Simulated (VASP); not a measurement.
# Al: single point with PBE+D3(BJ)

The system is Al.

```
CELL_PARAMETERS angstrom
0.00000 2.02398 2.02398
2.02398 0.00000 2.02398
2.02398 2.02398 0.00000
ATOMIC_POSITIONS crystal
Al 0.00000 0.00000 0.00000
```

- Program: VASP 6.6.1
- Task: single point
- Functional: PBE
- Dispersion: D3(BJ)
- Potentials or basis: VASP PAW PBE potentials, release 64 (Al)
- Cutoff: 500 eV
- k mesh: 8 × 8 × 8
- Occupations: gaussian, width 0.1 eV
- Spin: no spin polarisation
- Dipole correction: no
- Further INCAR settings: ALGO = Normal; EDIFF = 1e-06; NBANDS = 8

```yaml
Pressure: -3.7 GPa
Band_gap_on_the_k_mesh: zero (an odd number of electrons rules out a gap without spin polarisation)
Dispersion_energy_per_atom: -0.335 eV
```

Levels at points of the mesh, in eV from the Fermi level:
| k point | band 1 | band 2 | band 3 | band 4 | band 5 |
| --- | --- | --- | --- | --- | --- |
| (0.00, 0.00, 0.00) | -11.16 | 12.53 | 12.53 | 12.53 | 13.99 |
| (0.50, 0.00, 0.00) | -4.63 | -4.43 | 11.30 | 11.30 | 11.38 |
| (0.50, 0.50, 0.00) | -2.97 | -1.66 | 5.20 | 5.51 | 5.51 |

Run time: 5.9 s on 1 thread of Intel Xeon 8481C (shared host), peak memory 0.14 GiB.

Caveat: the cell stands under tension.
